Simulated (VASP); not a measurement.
# In2O3 (Ia-3) in VASP: relaxation of cell and atoms with PBE

Aim: the relaxation of cell and atoms of In2O3 with PBE.

Everything below comes from runs of VASP 6.6.1. Logs are shortened: lines on timing, memory, paths and dates and some standing lists are left out, and cuts for length are marked.

**1. The cell of the first run**

The structure is cubic, space group Ia-3 (No. 206). Conventional cell: a = 10.117 Å, b = 10.117 Å, c = 10.117 Å, α = 90.00°, β = 90.00°, γ = 90.00°. In (site symmetry -3) has 6 O at 2.16 Å within 2.9 Å. In (site symmetry 2) has 6 O at 2.13 to 2.25 Å within 2.8 Å. Within 3.0 Å of O (site symmetry 1) lie 4 In at 2.13 to 2.25 Å and 5 O at 2.80 to 2.91 Å.

**2. Relaxation of cell and atoms, PBE**

INCAR

```
SYSTEM = In2O3
PREC = Accurate ; ENCUT = 600
EDIFF = 1E-6 ; ISMEAR = 0
SIGMA = 0.01 ; LREAL = Auto
LASPH = .True. ; NELM = 100
ALGO = Normal ; ISIF = 3
LWAVE = .False. ; LCHARG = .False.
GGA = PE ; IBRION = 2
NSW = 80 ; EDIFFG = -0.01
LUSENCCL = .False.
```

KPOINTS

```
regular mesh
0
Gamma
  2 2 2
  0 0 0
```

POSCAR

```
In2O3
1.0
   -5.0585000000      5.0585000000      5.0585000000
    5.0585000000     -5.0585000000      5.0585000000
    5.0585000000      5.0585000000     -5.0585000000
In O
16 24
Direct
    0.5000000000      0.5000000000      0.5000000000
    0.5000000000      0.0000000000      0.0000000000
    0.0000000000      0.5000000000      0.0000000000
    0.0000000000      0.0000000000      0.5000000000
    0.2500000000      0.7163000000      0.4663000000
    0.7500000000      0.7837000000      0.0337000000
    0.4663000000      0.2500000000      0.7163000000
    0.0337000000      0.7500000000      0.7837000000
    0.7163000000      0.4663000000      0.2500000000
    0.7837000000      0.0337000000      0.7500000000
    0.7500000000      0.2837000000      0.5337000000
    0.2500000000      0.2163000000      0.9663000000
    0.5337000000      0.7500000000      0.2837000000
    0.9663000000      0.2500000000      0.2163000000
    0.2837000000      0.5337000000      0.7500000000
    0.2163000000      0.9663000000      0.2500000000
    0.5354000000      0.7708000000      0.5470000000
    0.7238000000      0.9884000000      0.9530000000
    0.9646000000      0.5116000000      0.2354000000
    0.7762000000      0.7292000000      0.2646000000
    0.5470000000      0.5354000000      0.7708000000
    0.9530000000      0.7238000000      0.9884000000
    0.2354000000      0.9646000000      0.5116000000
    0.2646000000      0.7762000000      0.7292000000
    0.7708000000      0.5470000000      0.5354000000
    0.9884000000      0.9530000000      0.7238000000
    0.5116000000      0.2354000000      0.9646000000
    0.7292000000      0.2646000000      0.7762000000
    0.4646000000      0.2292000000      0.4530000000
    0.2762000000      0.0116000000      0.0470000000
    0.0354000000      0.4884000000      0.7646000000
    0.2238000000      0.2708000000      0.7354000000
    0.4530000000      0.4646000000      0.2292000000
    0.0470000000      0.2762000000      0.0116000000
    0.7646000000      0.0354000000      0.4884000000
    0.7354000000      0.2238000000      0.2708000000
    0.2292000000      0.4530000000      0.4646000000
    0.0116000000      0.0470000000      0.2762000000
    0.4884000000      0.7646000000      0.0354000000
    0.2708000000      0.7354000000      0.2238000000
```

Potentials or basis: VASP PAW PBE potentials, release 64 (In_d, O).

Launch:

```console
$ cat potpaw_PBE.64/In_d/POTCAR potpaw_PBE.64/O/POTCAR > POTCAR
$ mpirun -np 1 vasp_std > vasp.out
```

OUTCAR:

```text
SYSTEM = In2O3
   PREC = Accurate
   ENCUT = 600
   EDIFF = 1E-6
   ISMEAR = 0
   LREAL = Auto
   LASPH = .True.
   NELM = 100
   ISIF = 3
   GGA = PE
   IBRION = 2
   NSW = 80
   EDIFFG = -0.01

 ion  position               nearest neighbor table
   1  0.500  0.500  0.500-  17 2.16  21 2.16  25 2.16  29 2.16  33 2.16  37 2.16   5 3.34   7 3.34
                             9 3.34  11 3.34  13 3.34  15 3.34   8 3.83  10 3.83   6 3.83  12 3.83
   2  0.500  0.000  0.000-  18 2.16  30 2.16  27 2.16  39 2.16  36 2.16  24 2.16   6 3.34   8 3.34
                             9 3.34  12 3.34  14 3.34  15 3.34  13 3.83   7 3.83  10 3.83  16 3.83
   3  0.000  0.500  0.000-  22 2.16  34 2.16  31 2.16  19 2.16  28 2.16  40 2.16   5 3.34   8 3.34
                            10 3.34  11 3.34  14 3.34  16 3.34  12 3.83   9 3.83  15 3.83   6 3.83
   4  0.000  0.000  0.500-  26 2.16  38 2.16  20 2.16  32 2.16  35 2.16  23 2.16   6 3.34   7 3.34
                            10 3.34  12 3.34  13 3.34  16 3.34   5 3.83   8 3.83  14 3.83  15 3.83
   5  0.250  0.716  0.466-  23 2.13  24 2.13  19 2.19  17 2.19  37 2.25  40 2.25   1 3.34   3 3.34
                            15 3.36  14 3.36  13 3.36  16 3.36   2 3.83   4 3.83   7 3.84   8 3.84
   6  0.750  0.784  0.034-  21 2.13  22 2.13  18 2.19  20 2.19  38 2.25  39 2.25   2 3.34   4 3.34
                            16 3.36  14 3.36  15 3.36  13 3.36   3 3.83   1 3.83   7 3.84   8 3.84
   7  0.466  0.250  0.716-  27 2.13  28 2.13  23 2.19  21 2.19  29 2.25  32 2.25   1 3.34   4 3.34
                            15 3.36  16 3.36  11 3.36  12 3.36   2 3.83   3 3.83   6 3.84   9 3.84
   8  0.034  0.750  0.784-  25 2.13  26 2.13  22 2.19  24 2.19  30 2.25  31 2.25   2 3.34   3 3.34
                            15 3.36  16 3.36  11 3.36  12 3.36   4 3.83   1 3.83   9 3.84  10 3.84
   9  0.716  0.466  0.250-  19 2.13  20 2.13  27 2.19  25 2.19  33 2.25  36 2.25   1 3.34   2 3.34
[... 37 lines left out ...]
  39  0.488  0.765  0.035-  13 2.13   2 2.16  15 2.19   6 2.25
  40  0.271  0.735  0.224-  13 2.13   3 2.16  16 2.19   5 2.25

  LATTYP: Found a body centered cubic cell.
 ALAT       =    10.1170000000

  Lattice vectors:

 A1 = (  -5.0585000000,   5.0585000000,   5.0585000000)
 A2 = (   5.0585000000,  -5.0585000000,   5.0585000000)
 A3 = (   5.0585000000,   5.0585000000,  -5.0585000000)

Analysis of symmetry for initial positions (statically):
=====================================================================
 Subroutine PRICEL returns:
 Original cell was already a primitive cell.

 Routine SETGRP: Setting up the symmetry group for a
 body centered cubic supercell.

 Subroutine GETGRP returns: Found 24 space group operations
 (whereof  6 operations were pure point group operations)
 out of a pool of 48 trial point group operations.

The static configuration has the point symmetry S_6 .
 The point group associated with its full space group is T_h .

Analysis of symmetry for dynamics (positions and initial velocities):
[... 195 lines left out ...]
   LEPSILON=     F    determine dielectric tensor
   LRPA    =     F    only Hartree local field effects (RPA)
 conjugate gradient relaxation of ions
 non-spin polarized calculation
 Gauss-broadening in eV      SIGMA  =   0.01
  energy-cutoff  :      600.00
  volume of cell :      517.76
 maximum number of plane-waves:     17357
 NGX is ok and might be reduce to    70

--------------------------------------- Ionic step        1  -------------------------------------------

 number of electron     352.0000043 magnetization

 Free energy of the ion-electron system (eV)
  ---------------------------------------------------
  ext. energy  EPLUGINS =         0.00000000
  ---------------------------------------------------
  free energy    TOTEN  =      -222.32207237 eV

  energy without entropy =     -222.32207237  energy(sigma->0) =     -222.32207237

------------------------ aborting loop because EDIFF is reached ----------------------------------------

  FORCE on cell =-STRESS in cart. coord.  units (eV):
  Direction    XX          YY          ZZ          XY          YZ          ZX
  --------------------------------------------------------------------------------------
  -------------------------------------------------------------------------------------
  Total       26.7639689     26.7639689     26.7639689     -0.0000000      0.0000000      0.0000000
  in kB       82.8201179     82.8201179     82.8201179     -0.0000000      0.0000000      0.0000000
  external PRESSURE =      82.8201179 kB  Pullay stress =       0.0000000 kB
[... 203 lines left out ...]
  FREE ENERGIE OF THE ION-ELECTRON SYSTEM (eV)
  ---------------------------------------------------
  free  energy   TOTEN  =      -223.0279007310 eV

  energy  without entropy=     -223.0279007310  energy(sigma->0) =     -223.02790073

[... ionic steps 4 to 12 ...]

--------------------------------------- Ionic step       13  -------------------------------------------

 number of electron     351.9999891 magnetization

------------------------ aborting loop because EDIFF is reached ----------------------------------------
[... 143 lines left out ...]
--------------------------------------- Ionic step       15  -------------------------------------------

 number of electron     351.9999876 magnetization

 Free energy of the ion-electron system (eV)
  ---------------------------------------------------
  ext. energy  EPLUGINS =         0.00000000
  ---------------------------------------------------
  free energy    TOTEN  =      -223.10342013 eV

  energy without entropy =     -223.10342013  energy(sigma->0) =     -223.10342013

 E-fermi :   4.9773     XC(G=0): -10.7515

 val. band max:        4.9213181814   @ k =   0.0000   0.0000   0.0000
 cond. band min:       5.8452495263   @ k =   0.0000   0.0000   0.0000
 fundamental gap:      0.9239313449
 Fermi energy:         4.9772748142

 k-point     1 :       0.0000    0.0000    0.0000
  band No.  band energies     occupation
      1     -12.5545      2.00000
      2     -11.9991      2.00000
      3     -11.9991      2.00000
      4     -11.9300      2.00000
      5     -11.9300      2.00000
      6     -11.9300      2.00000
[... 562 lines left out ...]
    187      11.2531      0.00000
    188      11.2531      0.00000
 [bands above 188 left out]

------------------------ aborting loop because EDIFF is reached ----------------------------------------

  FORCE on cell =-STRESS in cart. coord.  units (eV):
  Direction    XX          YY          ZZ          XY          YZ          ZX
  --------------------------------------------------------------------------------------
  -------------------------------------------------------------------------------------
  Total        0.0861515      0.0861515      0.0861515      0.0000000      0.0000000      0.0000000
  in kB        0.2531139      0.2531139      0.2531139      0.0000000      0.0000000      0.0000000
  external PRESSURE =       0.2531139 kB  Pullay stress =       0.0000000 kB
[... 55 lines left out ...]
  FREE ENERGIE OF THE ION-ELECTRON SYSTEM (eV)
  ---------------------------------------------------
  free  energy   TOTEN  =      -223.1034201319 eV

  energy  without entropy=     -223.1034201319  energy(sigma->0) =     -223.10342013

 reached required accuracy - stopping structural energy minimisation
```

OSZICAR:

```text
N       E                     dE             d eps       ncg     rms          rms(c)
DAV:   1     0.681916628895E+04    0.68192E+04   -0.15794E+05  1266   0.263E+03
DAV:   2     0.171230264861E+04   -0.51069E+04   -0.48946E+04  1266   0.798E+02
DAV:   3     0.371413467700E+02   -0.16752E+04   -0.15555E+04  1277   0.358E+02
DAV:   4    -0.252707841125E+03   -0.28985E+03   -0.28290E+03  1716   0.147E+02
[... 171 lines left out ...]
DAV:   4    -0.223103413975E+03    0.21271E-04   -0.13453E-04  1948   0.725E-02    0.504E-02
DAV:   5    -0.223103416573E+03   -0.25981E-05   -0.26792E-05  1860   0.215E-02    0.234E-02
DAV:   6    -0.223103418661E+03   -0.20876E-05   -0.17280E-06   804   0.795E-03    0.705E-03
DAV:   7    -0.223103419955E+03   -0.12940E-05   -0.90962E-07   700   0.499E-03    0.247E-03
DAV:   8    -0.223103420132E+03   -0.17728E-06   -0.44456E-07   684   0.422E-03
  15 F= -.22310342E+03 E0= -.22310342E+03  d E =-.425674E-03
```

CONTCAR:

```text
In2O3
    1.000000000000000
    -5.1467426973689996    5.1467426973689996    5.1467426973689996
     5.1467426973689996   -5.1467426973689996    5.1467426973689996
     5.1467426973689996    5.1467426973689996   -5.1467426973689996
  In              O
    16    24
Direct
     0.5000000000000000    0.5000000000000000    0.5000000000000000
     0.5000000000000000    1.0000000000000000    0.0000000000000000
     1.0000000000000000    0.5000000000000000    0.0000000000000000
     1.0000000000000000    1.0000000000000000    0.5000000000000000
     0.2500000000000000    0.7161254097040863    0.4661254097040862
     0.7500000000000000    0.7838745902959137    0.0338745902959138
[... 32 lines left out ...]
     0.4926993893162087    0.7648406508756956    0.0369703563727900
     0.2721297054970944    0.7351593491243044    0.2278587384405130

  0.00000000E+00  0.00000000E+00  0.00000000E+00
  0.00000000E+00  0.00000000E+00  0.00000000E+00
  0.00000000E+00  0.00000000E+00  0.00000000E+00
  0.00000000E+00  0.00000000E+00  0.00000000E+00
  0.00000000E+00  0.00000000E+00  0.00000000E+00
  0.00000000E+00  0.00000000E+00  0.00000000E+00
[... 32 lines left out ...]
  0.00000000E+00  0.00000000E+00  0.00000000E+00
  0.00000000E+00  0.00000000E+00  0.00000000E+00
```

Run time: 26 min. Hardware: 1 × NVIDIA H100 80GB with 1 thread of AMD EPYC 7R13 (Zen 3), shared host; peak memory 1.7 GiB.

Results:

```
Free energy                           : -223.1034 eV
Relaxed volume                        : 13.63 Å³/atom
Relaxed cell                          : a = 8.914 Å, b = 8.914 Å, c = 8.914 Å, α = 109.47°, β = 109.47°, γ = 109.47°
Space group after relaxing (to 0.1 Å) : Ia-3 (No. 206)
Energy gained by relaxing             : 19.5 meV/atom
Ionic steps                           : 15
Pressure after relaxing               : 0.0 GPa
Largest force after relaxing          : 0.004 eV/Å
Band gap on the k mesh                : 0.92 eV
```

Forces in eV/Å, atoms in the order of the input:
```
In   0.000  0.000  0.000
In   0.000  0.000  0.000
In   0.000  0.000  0.000
In   0.000  0.000  0.000
In  -0.003  0.000  0.000
In   0.003  0.000  0.000
In   0.000 -0.003  0.000
In   0.000  0.003  0.000
In   0.000  0.000 -0.003
In   0.000  0.000  0.003
In   0.003  0.000  0.000
In  -0.003  0.000  0.000
In   0.000  0.003  0.000
In   0.000 -0.003  0.000
In   0.000  0.000  0.003
In   0.000  0.000 -0.003
O    0.003 -0.001  0.002
O   -0.003  0.001  0.002
O    0.003  0.001 -0.002
O   -0.003 -0.001 -0.002
O    0.002  0.003 -0.001
O    0.002 -0.003  0.001
O   -0.002  0.003  0.001
O   -0.002 -0.003 -0.001
O   -0.001  0.002  0.003
O    0.001  0.002 -0.003
O    0.001 -0.002  0.003
O   -0.001 -0.002 -0.003
O   -0.003  0.001 -0.002
O    0.003 -0.001 -0.002
O   -0.003 -0.001  0.002
O    0.003  0.001  0.002
O   -0.002 -0.003  0.001
O   -0.002  0.003 -0.001
O    0.002 -0.003 -0.001
O    0.002  0.003  0.001
O    0.001 -0.002 -0.003
O   -0.001 -0.002  0.003
O   -0.001  0.002 -0.003
O    0.001  0.002  0.003
```

The path:
```
step  energy change (eV)  largest force (eV/Å)  pressure (GPa)  volume (Å³)
   1              0.0000                0.3323            8.28       517.76
   2             -0.2241                0.2827           -6.12       569.53
   3             -0.7058                0.2395           -0.33       545.13
   4             -0.7059                0.2398           -0.19       544.58
   5             -0.7524                0.1288           -0.01       544.49
   6             -0.7676                0.0800            0.16       544.41
   7             -0.7751                0.0522           -0.13       545.55
   8             -0.7769                0.0384           -0.27       546.20
   9             -0.7771                0.0332           -0.28       546.50
  10             -0.7791                0.0246            0.24       544.67
  11             -0.7795                0.0228            0.08       545.16
  12             -0.7805                0.0204            0.03       545.33
  13             -0.7809                0.0268           -0.02       545.49
  14             -0.7809                0.0289           -0.03       545.55
  15             -0.7813                0.0041            0.03       545.33
```

Final structure:
```
In O
1.0
    -5.14674    5.14674    5.14674
     5.14674   -5.14674    5.14674
     5.14674    5.14674   -5.14674
In O
16 24
Direct
  0.50000 0.50000 0.50000
  0.50000 0.00000 0.00000
  0.00000 0.50000 0.00000
  0.00000 0.00000 0.50000
  0.25000 0.71613 0.46613
  0.75000 0.78387 0.03387
  0.46613 0.25000 0.71613
  0.03387 0.75000 0.78387
  0.71613 0.46613 0.25000
  0.78387 0.03387 0.75000
  0.75000 0.28387 0.53387
  0.25000 0.21613 0.96613
  0.53387 0.75000 0.28387
  0.96613 0.25000 0.21613
  0.28387 0.53387 0.75000
  0.21613 0.96613 0.25000
  0.53697 0.77213 0.54427
  0.72786 0.99270 0.95573
  0.96303 0.50730 0.23516
  0.77214 0.72787 0.26484
  0.54427 0.53697 0.77213
  0.95573 0.72786 0.99270
  0.23516 0.96303 0.50730
  0.26484 0.77214 0.72787
  0.77213 0.54427 0.53697
  0.99270 0.95573 0.72786
  0.50730 0.23516 0.96303
  0.72787 0.26484 0.77214
  0.46303 0.22787 0.45573
  0.27214 0.00730 0.04427
  0.03697 0.49270 0.76484
  0.22786 0.27213 0.73516
  0.45573 0.46303 0.22787
  0.04427 0.27214 0.00730
  0.76484 0.03697 0.49270
  0.73516 0.22786 0.27213
  0.22787 0.45573 0.46303
  0.00730 0.04427 0.27214
  0.49270 0.76484 0.03697
  0.27213 0.73516 0.22786
```

Levels at points of the mesh, in eV from the valence-band top:
| k point | band 173 | band 174 | band 175 | band 176 | band 177 | band 178 | band 179 | band 180 |
| --- | --- | --- | --- | --- | --- | --- | --- | --- |
| (0.00, 0.00, 0.00) | -0.22 | 0.00 | 0.00 | 0.00 | 0.92 | 5.20 | 5.20 | 5.20 |
| (0.50, 0.00, 0.00) | -0.13 | -0.13 | -0.02 | -0.02 | 2.99 | 2.99 | 4.68 | 4.68 |
| (0.50, 0.50, 0.50) | -0.20 | -0.20 | -0.20 | -0.14 | 3.88 | 3.88 | 3.88 | 3.91 |

Caveat: the k points lie up to 0.43 Å⁻¹ apart in the final cell; spin-orbit coupling is left out, which moves the levels of the heavy elements.
